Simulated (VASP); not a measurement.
Crystal: WS2.

```
W S
1.0
     1.58589    0.91561    6.23747
    -1.58589    0.91561    6.23747
     0.00000   -1.83122    6.23747
W S
1 2
Direct
  0.99999 0.99999 0.99999
  0.41680 0.41680 0.41680
  0.24988 0.24988 0.24988
```

Base run:

- Program: VASP 6.6.1
- Functional: r2SCAN
- Potentials or basis: VASP PAW PBE potentials, release 64 (W_sv, S)
- Cutoff: 520 eV
- k mesh: 10 × 10 × 10
- Occupations: gaussian, width 0.01 eV
- Spin: no spin polarisation

Its results: band gap on the k mesh 1.25 eV (least direct gap 2.32 eV); pressure 1.4 GPa; largest force 0.031 eV/Å.

**Question.** The run is repeated on the same cell with these changes: functional from r2SCAN to LDA; potentials or basis from VASP PAW PBE potentials, release 64 (W_sv, S) to VASP PAW LDA potentials, release 64 (W_sv, S). What comes out?

**Answer.** Band gap on the k mesh 1.06 eV (least direct gap 2.18 eV); pressure -4.4 GPa; largest force 0.251 eV/Å.

Caveats: spin-orbit coupling is left out, which moves the levels of the heavy elements; the PAW data sets were made with another functional, which shifts forces and pressure a little (at least some runs); the cell stands under tension (at least some runs).

A k mesh can miss the band edges.

Wall-clock times with 3 atoms in the input: LDA single point, 9.2 min; r2SCAN single point, 34 min. They ran on one MPI rank of Intel Xeon 8259CL. Launch command: `mpirun -np 1 vasp_std > vasp.out`. Each time covers all that its run computed. The hosts were shared with other jobs.
